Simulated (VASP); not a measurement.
# WSeS in VASP: single point with PBEsol

Aim: the single point of WSeS with PBEsol.

Program: VASP 6.6.1. These are calculated values, not measurements. Logs are shortened: lines on timing, memory, paths and dates and some standing lists are left out, and cuts for length are marked.

## 1. The cell of the first run

The cell holds a slab with vacuum, 3 atoms: a = 3.206 Å, b = 3.206 Å, c = 21.400 Å, α = 90.00°, β = 90.00°, γ = 120.00°.

## 2. Single point, PBEsol

Input file INCAR:

```
SYSTEM = WSeS
PREC = Accurate ; ENCUT = 400
EDIFF = 1E-6 ; ISMEAR = 0
SIGMA = 0.04 ; LREAL = .False.
LASPH = .True. ; NELM = 120
ALGO = Normal ; ISIF = 2
LWAVE = .False. ; LCHARG = .False.
LDIPOL = .True. ; IDIPOL = 3
DIPOL = 0.5 0.5 0.422 ; GGA = PS
NBANDS = 20 ; GGA_COMPAT = .False.
NELMDL = -8
```

Input file KPOINTS:

```
regular mesh
0
Gamma
  12 12 1
  0 0 0
```

Input file POSCAR:

```
WSeS
1.0
    3.2057221579      0.0000000000      0.0000000000
   -1.6028610789      2.7762368262      0.0000000000
    0.0000000000      0.0000000000     21.4000000000
S W Se
1 1 1
Direct
    0.6666666667      0.3333333333      0.3470220609
    0.3333333333      0.6666666667      0.4189962060
    0.6666666667      0.3333333333      0.4988124144
```

Potentials or basis: VASP PAW PBE potentials, release 64 (S, W_sv, Se).

Run with:

```
$ cat potpaw_PBE.64/S/POTCAR potpaw_PBE.64/W_sv/POTCAR potpaw_PBE.64/Se/POTCAR > POTCAR
$ mpirun -np 1 vasp_std > vasp.out
```

OUTCAR:

```text
SYSTEM = WSeS
   PREC = Accurate
   ENCUT = 400
   EDIFF = 1E-6
   ISMEAR = 0
   LREAL = .False.
   LASPH = .True.
   NELM = 120
   ISIF = 2
   GGA = PS
   NELMDL = -8

 ion  position               nearest neighbor table
   1  0.667  0.333  0.347-   2 2.41   2 2.41   2 2.41
   2  0.333  0.667  0.419-   1 2.41   1 2.41   1 2.41   3 2.52   3 2.52   3 2.52
   3  0.667  0.333  0.499-   2 2.52   2 2.52   2 2.52

  LATTYP: Found a hexagonal cell.
 ALAT       =     3.2057221579
 C/A-ratio  =     6.6755629296

  Lattice vectors:

 A1 = (   3.2057221579,   0.0000000000,   0.0000000000)
 A2 = (  -1.6028610789,   2.7762368262,   0.0000000000)
 A3 = (   0.0000000000,   0.0000000000,  21.4000000000)

Analysis of symmetry for initial positions (statically):
=====================================================================
 Subroutine PRICEL returns:
 Original cell was already a primitive cell.

 Routine SETGRP: Setting up the symmetry group for a
 hexagonal supercell.

 Subroutine GETGRP returns: Found  6 space group operations
 (whereof  6 operations were pure point group operations)
 out of a pool of 24 trial point group operations.

The static configuration has the point symmetry C_3v.

Analysis of symmetry for dynamics (positions and initial velocities):
=====================================================================
 Subroutine PRICEL returns:
 Original cell was already a primitive cell.

 Routine SETGRP: Setting up the symmetry group for a
 hexagonal supercell.

 Subroutine GETGRP returns: Found  6 space group operations
 (whereof  6 operations were pure point group operations)
 out of a pool of 24 trial point group operations.

The dynamic configuration has the point symmetry C_3v.

 Subroutine INISYM returns: Found  6 space group operations
 (whereof  6 operations are pure point group operations),
 and found     1 'primitive' translations

----------------------------------------------------------------------------------------

                                     Primitive cell

  volume of cell :     190.4567

  direct lattice vectors                    reciprocal lattice vectors
     3.205722158  0.000000000  0.000000000     0.311942193  0.180099909  0.000000000
    -1.602861079  2.776236826  0.000000000     0.000000000  0.360199818  0.000000000
     0.000000000  0.000000000 21.400000000     0.000000000  0.000000000  0.046728972

[... 81 lines left out ...]
   EDIFFG = 0.1E-04   stopping-criterion for IOM
   NSW    =      0    number of steps for IOM
   IBRION =     -1    ionic relax: 0-MD 1-quasi-New 2-CG
   NFREE  =      0    steps in history (QN), initial steepest desc. (CG)
   ISIF   =      2    stress and relaxation
   ISYM   =      2    0-nonsym 1-usesym 2-fastsym
   POTIM  = 0.5000    time-step for ionic-motion
   TEBEG  =    0.0;   TEEND  =   0.0 temperature during run
   PSTRESS=    0.0 pullay stress
   NELECT =      26.0000    total number of electrons
   NUPDOWN=      -1.0000    fix difference up-down
   EMIN   =  10.00;   EMAX   =-10.00  energy-range for DOS
   EFERMI =   0.00;   METHOD = LEGACY
   ISMEAR =     0;   SIGMA  =   0.04  broadening in eV -4-tet -1-fermi 0-gaus
   EFERMI_NEDOS =   21; number of points for ismear=-14 and -15
   IALGO  =     38    algorithm
   IMIX   =      4    mixing-type and parameters
     AMIX     =   0.40;   BMIX     =  1.00
     AMIX_MAG =   1.60;   BMIX_MAG =  1.00
  volume/ion in A,a.u.               =      63.49       428.42
  Fermi-wavevector in a.u.,A,eV,Ry     =   0.842948  1.592940  9.667764  0.710561
  Thomas-Fermi vector in A             =   1.957736
   LORBIT       =      0    0 simple, 1 ext, 2 COOP (PROOUT), +10 PAW based schemes
   GGA     = PS    functional components
   LHFCALC =     F    Hartree Fock is set to
   AEXX    =    0.0000 exact exchange contribution
   IVDW    =     0    specifies the selected vdW correction
   LEPSILON=     F    determine dielectric tensor
   LRPA    =     F    only Hartree local field effects (RPA)
 non-spin polarized calculation
 Gauss-broadening in eV      SIGMA  =   0.04
  energy-cutoff  :      400.00
  volume of cell :      190.46
 maximum number of plane-waves:      3492
 NGX is ok and might be reduce to    24
   NGX = 11   NGY = 11   NGZ = 69

 number of electron      26.0000006 magnetization

 dipolmoment           0.000000      0.000000     -0.033274 electrons x Angstroem

 Free energy of the ion-electron system (eV)
  ---------------------------------------------------
  ext. energy  EPLUGINS =         0.00000000
  ---------------------------------------------------
  free energy    TOTEN  =       -24.21271343 eV

  energy without entropy =      -24.21271343  energy(sigma->0) =      -24.21271343

 E-fermi :  -1.6572     XC(G=0):  -3.7487

 val. band max:       -1.9472166889   @ k =   0.3333   0.3333   0.0000
 cond. band min:      -0.1357011476   @ k =   0.1667   0.1667   0.0000
 fundamental gap:      1.8115155413
 Fermi energy:        -1.6572186963

 k-point     1 :       0.0000    0.0000    0.0000
  band No.  band energies     occupation
      1     -75.8489      2.00000
      2     -40.1216      2.00000
      3     -39.9442      2.00000
      4     -39.9442      2.00000
      5     -16.8666      2.00000
      6     -15.3030      2.00000
[... 426 lines left out ...]
     19       4.9500      0.00000
     20       7.2092      0.00000

------------------------ aborting loop because EDIFF is reached ----------------------------------------

 vacuum level on the upper side and lower side of the slab       (xc-potential included)        -0.538         0.130

  FORCE on cell =-STRESS in cart. coord.  units (eV):
  Direction    XX          YY          ZZ          XY          YZ          ZX
  --------------------------------------------------------------------------------------
  -------------------------------------------------------------------------------------
  Total        0.0312914      0.0312914     -0.1172522      0.0000000      0.0000000      0.0000000
  in kB        0.2632327      0.2632327     -0.9863598      0.0000000      0.0000000      0.0000000
  external PRESSURE =      -0.1532981 kB  Pullay stress =       0.0000000 kB

 VOLUME and BASIS-vectors are now :
 -----------------------------------------------------------------------------
  energy-cutoff  :      400.00
  volume of cell :      190.46
      direct lattice vectors                 reciprocal lattice vectors
     3.205722158  0.000000000  0.000000000     0.311942193  0.180099909  0.000000000
    -1.602861079  2.776236826  0.000000000     0.000000000  0.360199818  0.000000000
     0.000000000  0.000000000 21.400000000     0.000000000  0.000000000  0.046728972

 POSITION                                       TOTAL-FORCE (eV/Angst)
 -----------------------------------------------------------------------------------
      1.60286      0.92541      7.42627         0.000000     -0.000000      0.091126
     -0.00000      1.85082      8.96652        -0.000000      0.000000     -0.119937
      1.60286      0.92541     10.67459        -0.000000     -0.000000      0.028810
 -----------------------------------------------------------------------------------
    total drift:                                0.000000      0.000000     -0.000352

  FREE ENERGIE OF THE ION-ELECTRON SYSTEM (eV)
  ---------------------------------------------------
  free  energy   TOTEN  =       -24.2127134263 eV

  energy  without entropy=      -24.2127134263  energy(sigma->0) =      -24.21271343

 vacuum level on the upper side and lower side of the slab         2.963         3.640
```

OSZICAR:

```text
N       E                     dE             d eps       ncg     rms          rms(c)
DAV:   1     0.158795257550E+03    0.15880E+03   -0.12162E+04   912   0.847E+02
DAV:   2    -0.122816838320E+02   -0.17108E+03   -0.16763E+03  1036   0.222E+02
DAV:   3    -0.251677152202E+02   -0.12886E+02   -0.12806E+02  1016   0.603E+01
[... 17 lines left out ...]
DAV:  21    -0.242126911741E+02   -0.26774E-04   -0.68343E-07   828   0.374E-03    0.748E-03
DAV:  22    -0.242127066588E+02   -0.15485E-04   -0.76063E-07   792   0.406E-03    0.332E-03
DAV:  23    -0.242127104652E+02   -0.38064E-05   -0.11715E-07   708   0.198E-03    0.565E-04
DAV:  24    -0.242127126946E+02   -0.22294E-05   -0.34730E-08   624   0.691E-04    0.481E-04
DAV:  25    -0.242127134263E+02   -0.73173E-06   -0.47467E-08   732   0.556E-04
   1 F= -.24212713E+02 E0= -.24212713E+02  d E =-.466514E-26
```

Run time: 75 s. Hardware: 1 thread of Intel Xeon (Emerald Rapids), shared host; peak memory 0.28 GiB.

What came out:

```
Free energy            : -24.2127 eV
Largest force          : 0.120 eV/Å
Band gap on the k mesh : 1.81 eV (least direct gap 1.85 eV)
```

Forces in eV/Å, atoms in the order of the input:
```
S    0.000  0.000  0.091
W    0.000  0.000 -0.120
Se   0.000  0.000  0.029
```

Caveat: the PAW data sets were made with another functional, which shifts forces and pressure a little; spin-orbit coupling is left out, which moves the levels of the heavy elements.
